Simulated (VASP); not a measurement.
A run of VASP 6.6.1 is set up as follows.

The input INCAR:

```
ALGO = Normal
DIPOL = 0.5 0.5 0.240
EDIFF = 1E-6
ENCUT = 520
GGA = PE
GGA_COMPAT = F
IDIPOL = 3
ISIF = 2
ISMEAR = 0
IVDW = 12
LASPH = T
LCHARG = F
LDIPOL = T
LREAL = F
LWAVE = F
NBANDS = 11
NELM = 120
NELMDL = -8
PREC = Accurate
SIGMA = 0.05
```

KPOINTS

```
k-points
0
Gamma
  9 9 1
```

File POSCAR:

```
MgO
1.0
    3.2945171183      0.0000000000      0.0000000000
   -1.6472585592      2.8531355176      0.0000000000
    0.0000000000      0.0000000000     16.6500000000
Mg O
1 1
Direct
    0.3333333333      0.6666666667      0.2402402402
    0.6666666667      0.3333333333      0.2402402402
```

Potentials or basis: VASP PAW PBE potentials, release 64 (Mg, O).

Run with:

```bash
$ cat potpaw_PBE.64/Mg/POTCAR potpaw_PBE.64/O/POTCAR > POTCAR
$ mpirun -np 1 vasp_std > vasp.out
```

Q: Estimate the dispersion energy per atom.

A: -0.080 eV.

Q: Estimate the band gap on the k mesh.

A: 3.38 eV, indirect (least direct gap 3.71 eV).

Run time: the PBE+D3(BJ) single point behind this (2 atoms in its input) took 19 s (wall time) on one MPI rank of Intel Xeon 6975P-C (Granite Rapids). The host was shared with other jobs, which can slow a run.
